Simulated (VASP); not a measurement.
Input of a VASP 6.6.1 run:

Contents of POSCAR:

```
Cr
1.0
   -1.4149597590      1.4149597590      1.4149597590
    1.4149597590     -1.4149597590      1.4149597590
    1.4149597590      1.4149597590     -1.4149597590
Cr
1
Direct
    0.0000000000      0.0000000000      0.0000000000
```

Contents of INCAR.step1:

```
SYSTEM = Cr
PREC = Accurate
ENCUT = 550
ISMEAR = 1
SIGMA = 0.1
LREAL = .FALSE.
LASPH = .TRUE.
NELM = 120
NBANDS = 12
GGA = PE
ALGO = Normal
EDIFF = 1E-5
LWAVE = .TRUE.
LCHARG = .FALSE.
GGA_COMPAT = .FALSE.
```

Contents of INCAR.step2:

```
SYSTEM = Cr
PREC = Accurate
ENCUT = 550
EDIFF = 1E-6
ISMEAR = 1
SIGMA = 0.1
LREAL = .FALSE.
LASPH = .TRUE.
NELM = 120
ALGO = Normal
ISIF = 2
LWAVE = .FALSE.
LCHARG = .FALSE.
METAGGA = R2SCAN
LMIXTAU = .TRUE.
NBANDS = 12
ISTART = 1
GGA_COMPAT = .FALSE.
```

Contents of KPOINTS:

```
Automatic mesh
0
G
  15 15 15
  0 0 0
```

Potentials or basis: VASP PAW PBE potentials, release 64 (Cr_pv).

Command:

```bash
$ cat potpaw_PBE.64/Cr_pv/POTCAR > POTCAR
$ cp INCAR.step1 INCAR
$ mpirun -np 1 vasp_std > vasp.out
$ cp INCAR.step2 INCAR
$ mpirun -np 1 vasp_std > vasp.out
```

Problem. What does it give for the pressure?

Solution. 0.6 GPa.

Problem. Estimate the band gap on the k mesh.

Solution. Zero (band 6 reaches 13.61 eV, above the bottom of band 7 at 10.20 eV).

Caveat: the PAW data sets were made with another functional, which shifts forces and pressure a little; the run has no spin polarisation. Spin polarisation is off, so any magnetic state and its effect on volume and gap are missing.

Timing: the r2SCAN single point behind this took 29 s (wall time) on one MPI rank of Intel Xeon 6975P-C (Granite Rapids). The host was shared with other jobs, which can slow a run.
